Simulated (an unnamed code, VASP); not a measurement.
# One calculation of C2N, two programs

The input INCAR:

```
SYSTEM = C2N
PREC = Accurate
ENCUT = 600
EDIFF = 1E-7
ISMEAR = 0
SIGMA = 0.1
LREAL = .False.
LASPH = .True.
NELM = 60
ALGO = Normal
ISIF = 3
LWAVE = .False.
LCHARG = .False.
GGA = PE
IBRION = 2
NSW = 100
EDIFFG = -0.01
```

Contents of KPOINTS:

```
Automatic mesh
0
Gamma
  18 18 4
  0 0 0
```

POSCAR

```
C2N
1.0
    2.3298820722      0.0000000000      0.0000000000
   -1.1649410361      2.0177370623      0.0000000000
    0.0000000000      0.0000000000     17.2179796855
C N
4 2
Direct
    0.3333333333      0.6666666667      0.1187080437
    0.6666666667      0.3333333333      0.7905552952
    0.6666666667      0.3333333333      0.8812919563
    0.3333333333      0.6666666667      0.2094447048
    0.3333333333      0.6666666667      0.7603624589
    0.6666666667      0.3333333333      0.2396375411
```

Input for the unnamed code:

```yaml
crystal:
  lattice:
    - [2.3298820722, 0.0, 0.0]
    - [-1.1649410361, 2.0177370623, 0.0]
    - [0.0, 0.0, 17.2179796855]
  atoms:
    - { symbol: C, position: [0.3333333333, 0.6666666667, 0.1187080437] }
    - { symbol: C, position: [0.6666666667, 0.3333333333, 0.7905552952] }
    - { symbol: C, position: [0.6666666667, 0.3333333333, 0.8812919563] }
    - { symbol: C, position: [0.3333333333, 0.6666666667, 0.2094447048] }
    - { symbol: "N", position: [0.3333333333, 0.6666666667, 0.7603624589] }
    - { symbol: "N", position: [0.6666666667, 0.3333333333, 0.2396375411] }
basis:
  ecutwfc: 420
kpoints:
  mp_grid: { grid: [18, 18, 4] }
hamiltonian:
  xc: pbe
scf:
  occupations: { method: gaussian, width: 0.1 }
output:
  forces: true
  stress: true
  eigenvalues: true
  write_density: true
  write_potential: true
  elf: true
  volumetric_format: npy
relax:
  adjacent_minimum: "off"
  f_tol: 0.01
  max_steps: 80
  cell: { stress_tol: 0.05 }
```

Change from the starting cell: species swapped into the Te2Mo type (P-3m1, No. 164).

Alike in both runs: task relaxation of cell and atoms; functional PBE; k mesh 18 × 18 × 4; occupations gaussian, width 0.1 eV; no spin polarisation.

|  | VASP | unnamed code |
| --- | --- | --- |
| version | VASP 6.6.1 | unnamed code |
| potentials or method | VASP PAW PBE potentials, release 64 (C, N) | scalar-relativistic, plane waves, PAW |
| plane-wave cutoff (eV) | 600 | 420 |
| valence electrons in the cell | 26 | 26 |

The unnamed code gave:

- gap on the k mesh at the Fermi level, each at its own relaxed structure (eV): none
- relaxed volume (Å³/atom): 13.49
- relaxed length of the cell vector where the two differ most in proportion (Å): 17.218

Q: Which values does VASP return?

A: gap on the k mesh at the Fermi level, each at its own relaxed structure (eV): none; relaxed volume (Å³/atom): 12.22; relaxed length of the cell vector where the two differ most in proportion (Å): 15.587.

A gap of «none» marks a metal or a gap that the smearing closes. One of these differences is far larger than is usual between the two programs; its cause wasn't traced. The unnamed code's warnings: xc potential rough in thin density.

How long it took:

- unnamed code: 81 s of wall time on 1 thread of an Intel Xeon at 2.5 GHz (Skylake/Cascade Lake), started by `dft run input.yaml --threads 1 --pin off --max-ram 2560MiB --backend cpu --events-out ev --progress --plain --runs-dir out`.

Each run was timed once on a host shared with other jobs, which can slow it. The unnamed code's time covers its whole relaxation, of 2 steps. The unnamed code was a development build.
